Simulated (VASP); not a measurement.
# Al5P2 (P-4m2) in VASP: further runs

Al5P2 is run at these levels: PBE; tasks: single point.

All numbers are computed with VASP 6.6.1; they aren't measurements. Logs are shortened: lines on timing, memory, paths and dates and some standing lists are left out, and cuts for length are marked.

## Step 1: The cell of the first run

Symmetry: P-4m2, No. 115, tetragonal system. Conventional cell: a = 3.769 Å, b = 3.769 Å, c = 9.879 Å, α = 90.00°, β = 90.00°, γ = 90.00°. Within 3.1 Å of Al (site symmetry -4m2) lie 4 P at 2.35 Å. Within 3.1 Å of Al (site symmetry 2mm) lie 2 P at 2.36 Å and 4 Al at 2.71 to 2.94 Å. Al (site symmetry 2mm) has 8 Al at 2.68 to 2.94 Å within 3.5 Å. P (site symmetry 2mm) has 4 Al at 2.35 to 2.36 Å within 3.1 Å.

## Step 2: Single point, PBE (20.05 Å³/atom)

INCAR reads:

```
SYSTEM = Al5P2
PREC = Accurate
ENCUT = 500
EDIFF = 1E-6
ISMEAR = 0
SIGMA = 0.1
LREAL = .FALSE.
LASPH = .TRUE.
NELM = 120
ALGO = Normal
ISIF = 2
LWAVE = .FALSE.
LCHARG = .FALSE.
GGA = PE
NBANDS = 22
GGA_COMPAT = .FALSE.
```

KPOINTS reads:

```
regular mesh
0
G
  8 8 4
  0 0 0
```

POSCAR reads:

```
Al5P2
1.0
    3.7688076697      0.0000000000      0.0000000000
    0.0000000000      3.7688076697      0.0000000000
    0.0000000000      0.0000000000      9.8794862447
Al P
5 2
Direct
    0.0000000000      0.0000000000      0.0000000000
    0.5000000000      0.5000000000      0.7128580958
    0.5000000000      0.5000000000      0.2871419042
    0.5000000000      0.0000000000      0.5151547942
    0.0000000000      0.5000000000      0.4848452058
    0.5000000000      0.0000000000      0.1426440516
    0.0000000000      0.5000000000      0.8573559484
```

Potentials or basis: VASP PAW PBE potentials, release 64 (Al, P).

Launch:

```console
cat potpaw_PBE.64/Al/POTCAR potpaw_PBE.64/P/POTCAR > POTCAR
mpirun -np 1 vasp_std > vasp.out
```

OUTCAR:

```text
SYSTEM = Al5P2
   PREC = Accurate
   ENCUT = 500
   EDIFF = 1E-6
   ISMEAR = 0
   LREAL = .FALSE.
   LASPH = .TRUE.
   NELM = 120
   ISIF = 2
   GGA = PE

 ion  position               nearest neighbor table
   1  0.000  0.000  0.000-   6 2.35   7 2.35   7 2.35   6 2.35
   2  0.500  0.500  0.713-   7 2.36   7 2.36   4 2.71   4 2.71   5 2.94   5 2.94
   3  0.500  0.500  0.287-   6 2.36   6 2.36   5 2.71   5 2.71   4 2.94   4 2.94
   4  0.500  0.000  0.515-   5 2.68   5 2.68   5 2.68   5 2.68   2 2.71   2 2.71   3 2.94   3 2.94

   5  0.000  0.500  0.485-   4 2.68   4 2.68   4 2.68   4 2.68   3 2.71   3 2.71   2 2.94   2 2.94

   6  0.500  0.000  0.143-   1 2.35   1 2.35   3 2.36   3 2.36
   7  0.000  0.500  0.857-   1 2.35   1 2.35   2 2.36   2 2.36

  LATTYP: Found a simple tetragonal cell.
 ALAT       =     3.7688076697
 C/A-ratio  =     2.6213824399

  Lattice vectors:

 A1 = (   3.7688076697,   0.0000000000,   0.0000000000)
 A2 = (   0.0000000000,   3.7688076697,   0.0000000000)
 A3 = (   0.0000000000,   0.0000000000,   9.8794862447)

Analysis of symmetry for initial positions (statically):
=====================================================================
 Subroutine PRICEL returns:
 Original cell was already a primitive cell.

 Routine SETGRP: Setting up the symmetry group for a
 simple tetragonal supercell.

 Subroutine GETGRP returns: Found  8 space group operations
 (whereof  8 operations were pure point group operations)
 out of a pool of 16 trial point group operations.

The static configuration has the point symmetry D_2d.

Analysis of symmetry for dynamics (positions and initial velocities):
=====================================================================
 Subroutine PRICEL returns:
 Original cell was already a primitive cell.

 Routine SETGRP: Setting up the symmetry group for a
 simple tetragonal supercell.

 Subroutine GETGRP returns: Found  8 space group operations
 (whereof  8 operations were pure point group operations)
 out of a pool of 16 trial point group operations.

The dynamic configuration has the point symmetry D_2d.

 Subroutine INISYM returns: Found  8 space group operations
 (whereof  8 operations are pure point group operations),
 and found     1 'primitive' translations

----------------------------------------------------------------------------------------

                                     Primitive cell

  volume of cell :     140.3273

  direct lattice vectors                    reciprocal lattice vectors
     3.768807670  0.000000000  0.000000000     0.265335907  0.000000000  0.000000000
     0.000000000  3.768807670  0.000000000     0.000000000  0.265335907  0.000000000
     0.000000000  0.000000000  9.879486245     0.000000000  0.000000000  0.101219838

  length of vectors
     3.768807670  3.768807670  9.879486245     0.265335907  0.265335907  0.101219838

  position of ions in fractional coordinates (direct lattice)
     0.000000000  0.000000000  0.000000000
     0.500000000  0.500000000  0.712858096
     0.500000000  0.500000000  0.287141904
     0.500000000  0.000000000  0.515154794
     0.000000000  0.500000000  0.484845206
     0.500000000  0.000000000  0.142644052
     0.000000000  0.500000000  0.857355948

  ion indices of the primitive-cell ions
   primitive index   ion index
                 1           1
                 2           2
                 3           3
                 4           4
                 5           5
                 6           6
                 7           7

----------------------------------------------------------------------------------------

 KPOINTS: regular mesh

Automatic generation of k-mesh.
 Grid dimensions read from file:
 generate k-points for:    8    8    4

 Generating k-lattice:

  Cartesian coordinates                     Fractional coordinates (reciprocal lattice)
     0.033166988  0.000000000  0.000000000     0.125000000  0.000000000  0.000000000
     0.000000000  0.033166988  0.000000000     0.000000000  0.125000000  0.000000000
     0.000000000  0.000000000  0.025304960     0.000000000  0.000000000  0.250000000

  Length of vectors
     0.033166988  0.033166988  0.025304960

  Shift w.r.t. Gamma in fractional coordinates (k-lattice)
     0.000000000  0.000000000  0.000000000

 Subroutine IBZKPT returns following result:
 ===========================================

 Found     45 irreducible k-points:

 Following reciprocal coordinates:
            Coordinates               Weight
  0.000000  0.000000  0.000000      1.000000
  0.125000  0.000000  0.000000      4.000000
  0.250000  0.000000  0.000000      4.000000
  0.375000  0.000000  0.000000      4.000000
  0.500000  0.000000  0.000000      2.000000
  0.125000  0.125000  0.000000      4.000000
[... 16 lines left out ...]
  0.375000  0.125000  0.250000     16.000000
  0.500000  0.125000  0.250000      8.000000
 [... further k-points ...]
   k-points           NKPTS =     45   k-points in BZ     NKDIM =     45   number of bands    NBANDS=     22
   number of dos      NEDOS =    301   number of ions     NIONS =      7
   total plane-waves  NPLWV =  56448
   dimension x,y,z NGX =    28 NGY =   28 NGZ =   72
   dimension x,y,z NGXF=    56 NGYF=   56 NGZF=  144
   ions per type =               5   2
   NGX,Y,Z   is equivalent  to a cutoff of  12.35, 12.35, 12.12 a.u.
   NGXF,Y,Z  is equivalent  to a cutoff of  24.70, 24.70, 24.23 a.u.
 SYSTEM =  Al5P2
   PREC   = accura    normal or accurate (medium, high low for compatibility)
   ISTART =      0    job   : 0-new  1-cont  2-samecut
   ICHARG =      2    charge: 1-file 2-atom 10-const
   ISPIN  =      1    spin polarized calculation?
   LNONCOLLINEAR =      F non collinear calculations
   LSORBIT =      F    spin-orbit coupling
   LASPH  =      T    aspherical Exc in radial PAW
   ENCUT  =  500.0 eV  36.75 Ry    6.06 a.u.   6.87  6.87 18.01*2*pi/ulx,y,z
   NELM   =    120;   NELMIN=  2; NELMDL= -5     # of ELM steps
   EDIFF  = 0.1E-05   stopping-criterion for ELM
   LREAL  =      F    real-space projection
   EDIFFG = 0.1E-04   stopping-criterion for IOM
   NSW    =      0    number of steps for IOM
   IBRION =     -1    ionic relax: 0-MD 1-quasi-New 2-CG
   NFREE  =      0    steps in history (QN), initial steepest desc. (CG)
   ISIF   =      2    stress and relaxation
   ISYM   =      2    0-nonsym 1-usesym 2-fastsym
   POTIM  = 0.5000    time-step for ionic-motion
   TEBEG  =    0.0;   TEEND  =   0.0 temperature during run
   PSTRESS=    0.0 pullay stress
   NELECT =      25.0000    total number of electrons
   NUPDOWN=      -1.0000    fix difference up-down
   EMIN   =  10.00;   EMAX   =-10.00  energy-range for DOS
   EFERMI =   0.00;   METHOD = LEGACY
   ISMEAR =     0;   SIGMA  =   0.10  broadening in eV -4-tet -1-fermi 0-gaus
   EFERMI_NEDOS =   21; number of points for ismear=-14 and -15
   IALGO  =     38    algorithm
   IMIX   =      4    mixing-type and parameters
     AMIX     =   0.40;   BMIX     =  1.00
     AMIX_MAG =   1.60;   BMIX_MAG =  1.00
  volume/ion in A,a.u.               =      20.05       135.28
  Fermi-wavevector in a.u.,A,eV,Ry     =   0.921172  1.740763 11.545331  0.848558
  Thomas-Fermi vector in A             =   2.046559
   LORBIT       =      0    0 simple, 1 ext, 2 COOP (PROOUT), +10 PAW based schemes
   GGA     = PE    functional components
   LHFCALC =     F    Hartree Fock is set to
   AEXX    =    0.0000 exact exchange contribution
   IVDW    =     0    specifies the selected vdW correction
   LEPSILON=     F    determine dielectric tensor
   LRPA    =     F    only Hartree local field effects (RPA)
 non-spin polarized calculation
 Gauss-broadening in eV      SIGMA  =   0.10
  energy-cutoff  :      500.00
  volume of cell :      140.33
 maximum number of plane-waves:      3592
 NGX is ok and might be reduce to    28

 number of electron      24.9999996 magnetization

 Free energy of the ion-electron system (eV)
  ---------------------------------------------------
  ext. energy  EPLUGINS =         0.00000000
  ---------------------------------------------------
  free energy    TOTEN  =       -30.55197838 eV

  energy without entropy =      -30.54215448  energy(sigma->0) =      -30.54706643

 E-fermi :   5.5734     XC(G=0):  -9.3173

 val. band max:        5.5422547449   @ k =   0.2500   0.0000   0.5000
 cond. band min:       5.5823200509   @ k =   0.0000   0.0000   0.0000
 fundamental gap:      0.0400653060
 Fermi energy:         5.5733937156

 k-point     1 :       0.0000    0.0000    0.0000
  band No.  band energies     occupation
      1      -6.4593      2.00000
      2      -5.4022      2.00000
      3      -3.6603      2.00000
      4       0.0426      2.00000
      5       0.3284      2.00000
      6       3.2528      2.00000
[... 14 lines left out ...]
     21       9.9364      0.00000
     22      10.3368      0.00000

 k-point     2 :       0.1250    0.0000    0.0000
  band No.  band energies     occupation
      1      -6.3456      2.00000
      2      -5.3247      2.00000
      3      -3.5088      2.00000
      4       0.0729      2.00000
      5       0.3940      2.00000
      6       2.5704      2.00000
[... 14 lines left out ...]
     21      10.2085      0.00000
     22      10.4265      0.00000

 k-point     3 :       0.2500    0.0000    0.0000
  band No.  band energies     occupation
      1      -6.0240      2.00000
      2      -5.1377      2.00000
      3      -3.0623      2.00000
      4      -0.0831      2.00000
      5       0.4792      2.00000
      6       1.6470      2.00000
[... 14 lines left out ...]
     21      10.5953      0.00000
     22      10.9907      0.00000
[... 476 lines left out ...]
 k-point    23 :       0.3750    0.1250    0.2500
  band No.  band energies     occupation
      1      -5.4537      2.00000
      2      -4.9331      2.00000
      3      -2.2072      2.00000
      4      -0.3138      2.00000
      5      -0.0639      2.00000
      6       0.8737      2.00000
[... 14 lines left out ...]
     21      10.4621      0.00000
     22      10.7335      0.00000

 k-point    24 :       0.5000    0.1250    0.2500
  band No.  band energies     occupation
      1      -5.0525      2.00000
      2      -5.0513      2.00000
      3      -1.7358      2.00000
      4      -0.6715      2.00000
      5      -0.1647      2.00000
      6       0.0722      2.00000
[... 14 lines left out ...]
     21      10.6269      0.00000
     22      11.0435      0.00000

 [... further k-points ...]

------------------------ aborting loop because EDIFF is reached ----------------------------------------

  FORCE on cell =-STRESS in cart. coord.  units (eV):
  Direction    XX          YY          ZZ          XY          YZ          ZX
  --------------------------------------------------------------------------------------
  -------------------------------------------------------------------------------------
  Total        1.9450322      1.9450322      1.9451056      0.0000000      0.0000000      0.0000000
  in kB       22.2072649     22.2072649     22.2081031      0.0000000      0.0000000      0.0000000
  external PRESSURE =      22.2075443 kB  Pullay stress =       0.0000000 kB

 VOLUME and BASIS-vectors are now :
 -----------------------------------------------------------------------------
  energy-cutoff  :      500.00
  volume of cell :      140.33
      direct lattice vectors                 reciprocal lattice vectors
     3.768807670  0.000000000  0.000000000     0.265335907  0.000000000  0.000000000
     0.000000000  3.768807670  0.000000000     0.000000000  0.265335907  0.000000000
     0.000000000  0.000000000  9.879486245     0.000000000  0.000000000  0.101219838

 POSITION                                       TOTAL-FORCE (eV/Angst)
 -----------------------------------------------------------------------------------
      0.00000      0.00000      0.00000        -0.000000     -0.000000      0.000000
      1.88440      1.88440      7.04267         0.000000      0.000000      0.004256
      1.88440      1.88440      2.83681        -0.000000     -0.000000     -0.004256
      1.88440      0.00000      5.08946        -0.000000     -0.000000      0.002822
      0.00000      1.88440      4.79002        -0.000000     -0.000000     -0.002822
      1.88440      0.00000      1.40925        -0.000000     -0.000000     -0.003496
      0.00000      1.88440      8.47024        -0.000000     -0.000000      0.003496
 -----------------------------------------------------------------------------------
    total drift:                               -0.000000     -0.000000     -0.000000

  FREE ENERGIE OF THE ION-ELECTRON SYSTEM (eV)
  ---------------------------------------------------
  free  energy   TOTEN  =       -30.5519783849 eV

  energy  without entropy=      -30.5421544762  energy(sigma->0) =      -30.54706643
```

Wall time 67 s (1 thread of Intel Xeon (Emerald Rapids), shared host); peak memory 0.28 GiB.

Results:

| Quantity | Value |
| --- | --- |
| Free energy | -30.5520 eV |
| Pressure | 2.2 GPa |
| Largest force | 0.004 eV/Å |
| Band gap on the k mesh | zero (an odd number of electrons rules out a gap without spin polarisation) |

Forces on the atoms (eV/Å):
```
Al   0.000  0.000  0.000
Al   0.000  0.000  0.004
Al   0.000  0.000 -0.004
Al   0.000  0.000  0.003
Al   0.000  0.000 -0.003
P    0.000  0.000 -0.003
P    0.000  0.000  0.003
```

## Step 3: Single point, PBE (18.81 Å³/atom)

This run uses another cell than the first one, of 18.81 Å³/atom.

INCAR reads:

```
SYSTEM = Al5P2
PREC     = Accurate       ! precision mode
ENCUT    = 500            ! plane-wave cutoff, eV
EDIFF    = 1E-6           ! SCF threshold, eV
ISMEAR   = 0              ! smearing method
SIGMA    = 0.1            ! smearing width, eV
LREAL    = .FALSE.        ! projectors in reciprocal space
LASPH    = .TRUE.         ! aspherical terms in the spheres
NELM     = 120            ! most SCF steps
ALGO     = Normal         ! electronic algorithm
ISIF     = 2              ! what is computed and relaxed
LWAVE    = .FALSE.        ! write WAVECAR
LCHARG   = .FALSE.        ! write CHGCAR
GGA      = PE             ! functional
NBANDS   = 22             ! bands
GGA_COMPAT= .FALSE.
```

KPOINTS is that of step 2.

POSCAR reads:

```
Al5P2
1.0
    3.6838336143      0.0000000000      0.0000000000
    0.0000000000      3.6838336143      0.0000000000
    0.0000000000      0.0000000000      9.7008984011
Al P
5 2
Direct
    0.0000000000      0.0000000000      0.0000000000
    0.5000000000      0.5000000000      0.7110487899
    0.5000000000      0.5000000000      0.2889512101
    0.5000000000      0.0000000000      0.5128686265
    0.0000000000      0.5000000000      0.4871313735
    0.5000000000      0.0000000000      0.1436368314
    0.0000000000      0.5000000000      0.8563631686
```

Potentials or basis: VASP PAW PBE potentials, release 64 (Al, P).

Launch:

```console
cat potpaw_PBE.64/Al/POTCAR potpaw_PBE.64/P/POTCAR > POTCAR
mpirun -np 1 vasp_std > vasp.out
```

Wall time 2.1 min (1 thread of Intel Xeon 8481C, shared host); peak memory 0.27 GiB.

The run converged. Its results:

```yaml
Free_energy: -30.2811 eV
Pressure: 8.0 GPa
Largest_force: 0.009 eV/Å
Band_gap_on_the_k_mesh: zero (an odd number of electrons rules out a gap without spin polarisation)
```

Forces on the atoms (eV/Å):
```
Al   0.000  0.000  0.000
Al   0.000  0.000  0.009
Al   0.000  0.000 -0.009
Al   0.000  0.000  0.000
Al   0.000  0.000  0.000
P    0.000  0.000 -0.004
P    0.000  0.000  0.004
```

Levels at points of the mesh, in eV from the Fermi level:
```csv
k point,band 10,band 11,band 12,band 13,band 14,band 15
"(0.00, 0.00, 0.00)",-1.24,0.00,0.00,0.64,1.01,1.85
"(0.50, 0.00, 0.00)",-1.60,-1.27,-1.27,1.69,3.06,3.20
"(0.50, 0.50, 0.00)",-3.37,-3.37,-3.11,-0.68,-0.13,-0.13
"(0.00, 0.00, 0.50)",-1.48,0.21,0.21,1.24,1.48,1.57
"(0.50, 0.00, 0.50)",-1.27,-1.22,-0.47,1.65,1.85,2.13
"(0.50, 0.50, 0.50)",-3.04,-3.04,-2.85,-1.28,-0.94,-0.94
```

Caveat: the cell stands under pressure.

## Step 4: Single point, PBE

This run uses another cell than the first one, of 20.75 Å³/atom.

INCAR reads:

```
ALGO = Normal
EDIFF = 1E-6
ENCUT = 500
GGA = PE
GGA_COMPAT = F
ISIF = 2
ISMEAR = 0
LASPH = T
LCHARG = F
LREAL = F
LWAVE = F
NBANDS = 22
NELM = 120
PREC = Accurate
SIGMA = 0.1
```

KPOINTS reads:

```
k-points
0
Gamma
  4 4 2
```

POSCAR reads:

```
Al5P2
1.0
    3.8028806699      0.0000000000      0.0000000000
    0.0000000000      3.8028806699      0.0000000000
    0.0000000000      0.0000000000     10.0414649939
Al P
5 2
Direct
    0.0000000000      0.0000000000      0.0000000000
    0.5000000000      0.5000000000      0.7185824391
    0.5000000000      0.5000000000      0.2814175609
    0.5000000000      0.0000000000      0.5252244634
    0.0000000000      0.5000000000      0.4747755366
    0.5000000000      0.0000000000      0.1402055703
    0.0000000000      0.5000000000      0.8597944297
```

Launch:

```console
cat potpaw_PBE.64/Al/POTCAR potpaw_PBE.64/P/POTCAR > POTCAR
mpirun -np 1 vasp_std > vasp.out
```

Run time: 43 s. Hardware: 1 thread of Intel Xeon 8481C, shared host; peak memory 0.24 GiB.

The run converged. Its results:

| Item | Value |
| --- | --- |
| Free energy | -30.4624 eV |
| Pressure | 0.2 GPa |
| Largest force | 0.045 eV/Å |
| Band gap on the k mesh | zero (an odd number of electrons rules out a gap without spin polarisation) |

Forces in eV/Å, atoms in the order of the input:
```
Al   0.000  0.000  0.000
Al   0.000  0.000  0.045
Al   0.000  0.000 -0.045
Al   0.000  0.000  0.017
Al   0.000  0.000 -0.017
P    0.000  0.000  0.008
P    0.000  0.000 -0.008
```

Stress tensor (GPa, compression positive):
```
0.05 0.00 0.00
0.00 0.05 0.00
0.00 0.00 0.62
```

Levels at points of the mesh, in eV from the Fermi level:
```tsv
k point	band 8	band 9	band 10	band 11	band 12	band 13	band 14	band 15	band 16	band 17
(0.00, 0.00, 0.00)	-1.49	-1.49	-1.39	-0.02	0.01	0.01	0.94	1.90	2.38	2.53
(0.50, 0.00, 0.00)	-2.85	-2.47	-1.64	-1.48	-1.47	1.61	2.59	2.90	2.96	3.02
(0.50, 0.50, 0.00)	-4.19	-3.59	-3.34	-3.34	-2.87	-0.85	-0.30	-0.30	1.47	1.47
(0.00, 0.00, 0.50)	-2.40	-1.58	-1.58	0.18	0.18	0.89	1.31	1.50	2.37	2.56
(0.50, 0.00, 0.50)	-3.66	-1.48	-1.47	-1.36	-0.65	1.32	1.57	1.90	2.86	3.15
(0.50, 0.50, 0.50)	-3.76	-3.71	-3.06	-3.06	-2.69	-1.42	-0.95	-0.95	1.44	2.77
```

Caveat: the k points lie up to 0.41 Å⁻¹ apart, too coarse for converged energies and pressures of a metal.

## Step 5: Overview

| cell | k mesh | gap on the mesh (eV) | pressure (GPa) | largest force (eV/Å) |
| --- | --- | --- | --- | --- |
| a = 3.769, b = 3.769, c = 9.879 Å, 7 atoms, atomic positions A | 8 × 8 × 4 | none | 2.2 | - |
| a = 3.684, b = 3.684, c = 9.701 Å, 7 atoms, atomic positions B | 8 × 8 × 4 | none | 8.0 | 0.01 |
| a = 3.803, b = 3.803, c = 10.041 Å, 7 atoms, atomic positions C | 4 × 4 × 2 | none | 0.2 | 0.05 |

Alike in all rows: task single point; level PBE; potentials or basis VASP PAW PBE potentials, release 64 (Al, P); no spin polarisation; cutoff (eV) 500; smearing gaussian 0.1 eV.

Caveats: some runs use coarse meshes; the cell stands under pressure (at least some runs).

Total energies depend on the potentials used, so only differences within one code and one set of settings carry meaning.

The gap in the log of VASP goes by the Fermi energy; the results here count the filled bands.